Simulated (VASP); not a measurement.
Input of a VASP 6.6.1 run:

The input INCAR:

```
ALGO     = Normal         # electronic algorithm
EDIFF    = 1E-6           # SCF threshold, eV
ENCUT    = 520            # plane-wave cutoff, eV
GGA      = PE             # functional
ISIF     = 2              # what is computed and relaxed
ISMEAR   = 0              # smearing method
LASPH    = True           # aspherical terms in the spheres
LCHARG   = True           # write CHGCAR
LELF     = True           # ELF
LREAL    = False          # projectors in reciprocal space
LVHAR    = True         
LWAVE    = False          # write WAVECAR
NBANDS   = 26             # bands
NELM     = 80             # most SCF steps
PREC     = Accurate       # precision mode
SIGMA    = 0.15           # smearing width, eV
```

KPOINTS

```
k-points
0
Gamma
  12 12 12
```

File POSCAR:

```
Si
1.0
    0.0000000000      0.0000000000      4.9938171177
    5.2842308228      0.0000000001      0.0000000000
   -2.6421154114      4.5762781320      0.0000000000
Si
8
Direct
    0.0000000000      0.0000000000      0.0000000000
    0.5000000000      0.0000000000      0.0000000000
    0.0000000000      0.0000000000      0.5000000000
    0.5000000000      0.0000000000      0.5000000000
    0.0000000000      0.5000000000      0.0000000000
    0.5000000000      0.5000000000      0.0000000000
    0.0000000000      0.5000000000      0.5000000000
    0.5000000000      0.5000000000      0.5000000000
```

Potentials or basis: VASP PAW PBE potentials, release 64 (Si).

Run with:

```console
$ cat potpaw_PBE.64/Si/POTCAR > POTCAR
$ mpirun -np 1 vasp_std > vasp.out
```

Problem. What does it give for the band gap on the k mesh?

Solution. Zero (bands 16 and 17 overlap by 3.61 eV).

Problem. Estimate the pressure.

Solution. 0.0 GPa.

Stress tensor (GPa, compression positive):
```
 0.67  0.00  0.00
 0.00  0.67  0.00
 0.00  0.00 -1.39
```

Time and hardware: the PBE single point behind this (8 atoms in its input) took 5.4 min of wall time on one MPI rank of AMD EPYC 7R43 (Zen 3). The host was shared with other jobs, which can slow a run.
